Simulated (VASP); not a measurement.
The system is Li6Ru.

```
Li Ru
1.0
     0.00000    3.48516    3.48516
     3.48516    0.00000    3.48516
     3.48516    3.48516    0.00000
Li Ru
6 1
Direct
  0.50000 0.50000 0.00000
  0.50000 0.00000 0.50000
  0.00000 0.00000 0.50000
  0.00000 0.50000 0.00000
  0.00000 0.50000 0.50000
  0.50000 0.00000 0.00000
  0.00000 0.00000 0.00000
```

The cell was generated, and may not be a known phase.

- Program: VASP 6.6.1
- Task: relaxation of cell and atoms
- Functional: PBE
- Potentials or basis: VASP PAW PBE potentials, release 64 (Li_sv, Ru_pv)
- Cutoff: 600 eV
- k mesh: 4 × 4 × 4
- Occupations: gaussian, width 0.1 eV
- Spin: no spin polarisation

At the start: pressure 16.1 GPa; volume 12.09 Å³/atom.

Task: Where does the relaxation end?

Result: Over 4 steps the energy falls by 177.3 meV/atom and the volume is 16.45 Å³/atom (+36.0 %); space group Fm-3m (No. 225, to 0.1 Å) before and after.

Step by step:
| step | energy change (eV) | largest force (eV/Å) | pressure (GPa) | volume (Å³) |
| --- | --- | --- | --- | --- |
| 1 | 0.0000 | 0.0000 | 16.07 | 84.66 |
| 2 | -1.0039 | 0.0000 | 5.55 | 100.41 |
| 3 | -1.2331 | 0.0000 | 0.89 | 112.41 |
| 4 | -1.2412 | 0.0000 | 0.06 | 115.15 |

Final structure:
```
Li Ru
1.0
     0.00000    3.86144    3.86144
     3.86144    0.00000    3.86144
     3.86144    3.86144    0.00000
Li Ru
6 1
Cartesian
  1.9307 1.9307 3.8614
  1.9307 3.8614 1.9307
  5.7922 5.7922 7.7229
  5.7922 3.8614 1.9307
  3.8614 5.7922 5.7922
  3.8614 5.7922 1.9307
  3.8614 3.8614 0.0000
```

Caveat: the k points lie up to 0.35 Å⁻¹ apart in the final cell; the cutoff is under 1.25 times the usual one of these potentials, so pressure, stress and relaxed cells hold a basis-set (Pulay) error; the volume moved by over 15 % at a fixed basis, so the end points are rough.

Run time: the PBE cell relaxation behind this (7 atoms in its input) needed 52 s of wall time on one MPI rank of Intel Xeon Platinum 8488C (Sapphire Rapids). Launch command: `mpirun -np 1 vasp_std > vasp.out`. The host was shared, so the time is rough.
